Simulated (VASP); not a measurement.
A run of VASP 6.6.1:

Contents of INCAR:

```
PREC = Accurate
ENCUT = 520
EDIFF = 1E-6
ISMEAR = -1
SIGMA = 0.01
LREAL = Auto
LASPH = True
NELM = 120
ALGO = Normal
ISIF = 2
LWAVE = False
LCHARG = False
GGA = PE
NBANDS = 253
GGA_COMPAT = False
KPAR = 2
NCORE = 2
```

Contents of KPOINTS:

```
regular mesh
0
Gamma
  2 2 2
```

Contents of POSCAR:

```
KCu31O16
1.0
    8.5200000000      0.0000000000      0.0000000000
    0.0000000000      8.5200000000      0.0000000000
    0.0000000000      0.0000000000      8.5200000000
K Cu O
1 31 16
Direct
    0.1250000000      0.1250000000      0.1250000000
    0.1250000000      0.1250000000      0.6250000000
    0.1250000000      0.6250000000      0.1250000000
    0.1250000000      0.6250000000      0.6250000000
    0.6250000000      0.1250000000      0.1250000000
    0.6250000000      0.1250000000      0.6250000000
    0.6250000000      0.6250000000      0.1250000000
    0.6250000000      0.6250000000      0.6250000000
    0.1459932578      0.3967981388      0.3967981388
    0.1250000000      0.3895004331      0.8604995669
    0.1250000000      0.8604995669      0.3895004331
    0.1040067422      0.8532018612      0.8532018612
    0.6315042539      0.3779222896      0.3779222896
    0.6250000000      0.3757610689      0.8742389311
    0.6250000000      0.8742389311      0.3757610689
    0.6184957461      0.8720777104      0.8720777104
    0.3967981388      0.3967981388      0.1459932578
    0.3779222896      0.3779222896      0.6315042539
    0.3895004331      0.8604995669      0.1250000000
    0.3757610689      0.8742389311      0.6250000000
    0.8604995669      0.3895004331      0.1250000000
    0.8742389311      0.3757610689      0.6250000000
    0.8532018612      0.8532018612      0.1040067422
    0.8720777104      0.8720777104      0.6184957461
    0.3967981388      0.1459932578      0.3967981388
    0.3895004331      0.1250000000      0.8604995669
    0.3779222896      0.6315042539      0.3779222896
    0.3757610689      0.6250000000      0.8742389311
    0.8604995669      0.1250000000      0.3895004331
    0.8532018612      0.1040067422      0.8532018612
    0.8742389311      0.6250000000      0.3757610689
    0.8720777104      0.6184957461      0.8720777104
   -0.0345443132     -0.0345443132     -0.0345443132
    0.0004950877      0.0004950877      0.4974172416
    0.0004950877      0.4974172416      0.0004950877
   -0.0047674540      0.5036068518      0.5036068518
    0.4974172416      0.0004950877      0.0004950877
    0.5036068518     -0.0047674540      0.5036068518
    0.5036068518      0.5036068518     -0.0047674540
    0.5016260871      0.5016260871      0.5016260871
    0.2845443132      0.2845443132      0.2845443132
    0.2495049123      0.2495049123      0.7525827584
    0.2495049123      0.7525827584      0.2495049123
    0.2547674540      0.7463931482      0.7463931482
    0.7525827584      0.2495049123      0.2495049123
    0.7463931482      0.2547674540      0.7463931482
    0.7463931482      0.7463931482      0.2547674540
    0.7483739129      0.7483739129      0.7483739129
```

Potentials or basis: VASP PAW PBE potentials, release 64 (K_sv, Cu, O).

Launch:

```bash
$ cat potpaw_PBE.64/K_sv/POTCAR potpaw_PBE.64/Cu/POTCAR potpaw_PBE.64/O/POTCAR > POTCAR
$ mpirun -np 4 vasp_std > vasp.out
```

Hardware: 4 MPI ranks on Intel(R) Xeon(R) Platinum 8259CL CPU @ 2.50GHz (Skylake/Cascade Lake) (shared host).

Task: Estimate the wall time of this run.

Result: Wall time 10 min on 4 MPI ranks on Intel(R) Xeon(R) Platinum 8259CL CPU @ 2.50GHz (Skylake/Cascade Lake), with other jobs on the host, peak memory 0.5 GiB a rank. Counts: scf iterations 21, k points 4.
